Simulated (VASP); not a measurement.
TiO, 8 atoms in the cell. The typed cell holds 8 atoms: a = 5.324 Å, b = 5.324 Å, c = 2.662 Å, α = 90.00°, β = 90.00°, γ = 90.00°. 

- Program: VASP 6.6.1
- Task: single point
- Functional: PBE
- Potentials or basis: VASP PAW PBE potentials, release 64 (Ti_sv, O)
- Cutoff: 600 eV
- k mesh: 1 × 1 × 1
- Occupations: fermi-dirac, width 0.1 eV
- Spin: collinear spin, antiferromagnetic start
- Starting moments: [2.0, -2.0, -2.0, 2.0, 0.0, 0.0, 0.0, 0.0] μB
- Dipole correction: no
- Further INCAR settings: ALGO = Normal; EDIFF = 1e-06; NBANDS = 50

Potentials or basis: VASP PAW PBE potentials, release 64 (Ti_sv, O).

Command:

```sh
$ cat potpaw_PBE.64/Ti_sv/POTCAR potpaw_PBE.64/O/POTCAR > POTCAR
$ mpirun -np 1 vasp_gam > vasp.out
```

Hardware: 1 thread of Intel(R) Xeon(R) Platinum 8559C (Emerald Rapids) (shared host).

Q: Estimate the wall time of this run.

A: Wall time 2.3 min on 1 thread of Intel(R) Xeon(R) Platinum 8559C (Emerald Rapids), with other jobs on the host, peak memory 0.26 GiB. Counts: scf iterations 92, k points 1.
